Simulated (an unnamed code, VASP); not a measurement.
**Two plane-wave programs on Ta2SiI2O**

```
CELL_PARAMETERS angstrom
4.11286 0.00000 0.00000
0.00000 4.11286 0.00000
0.00000 0.00000 8.80549
ATOMIC_POSITIONS crystal
Ta 0.50000 0.00000 0.94466
Ta 0.00000 0.50000 0.94466
Si 0.50000 0.50000 0.12042
I 0.50000 0.50000 0.68736
I 0.00000 0.00000 0.41778
O 0.00000 0.00000 0.88513
```

Change from the starting cell: species swapped into the LaGdBr2O2 type (P4mm, No. 99).

Alike in both runs: task relaxation of cell and atoms; functional PBE; k mesh 8 × 8 × 4; occupations gaussian, width 0.1 eV; no spin polarisation.

|  | VASP | unnamed code |
| --- | --- | --- |
| version | VASP 6.6.1 | unnamed code |
| potentials or method | VASP PAW PBE potentials, release 64 (Ta_pv, Si, I, O) | scalar-relativistic, plane waves, PAW |
| plane-wave cutoff (eV) | 600 | 420 |
| valence electrons in the cell | 46 | 70 |

```tsv
	VASP	unnamed code	unnamed code less VASP
gap on the k mesh at the Fermi level, each at its own relaxed structure (eV)	none	none	-
relaxed volume (Å³/atom)	24.87	24.88	+0.013
relaxed length of the cell vector where the two differ most in proportion (Å)	8.863	8.873	+0.0106
```

A gap of «none» marks a metal or a gap that the smearing closes. VASP's potentials hold 46 valence electrons a cell and the unnamed code's 70, so a difference there can come from the potentials and not from the codes.

Spin-orbit coupling is off throughout.

Run times:

- unnamed code: 217 s of wall time on 1 thread of an Intel Xeon at 2.7 GHz, started by `dft run input.yaml --threads 1 --pin off --max-ram 2560MiB --backend cpu --events-out ev --progress --plain --runs-dir out`.

Each time is that of a single run on a host shared with other jobs, which can slow it. The unnamed code's time covers its whole relaxation, of 7 steps. The unnamed code was a development build. These times show the scale of the cost.
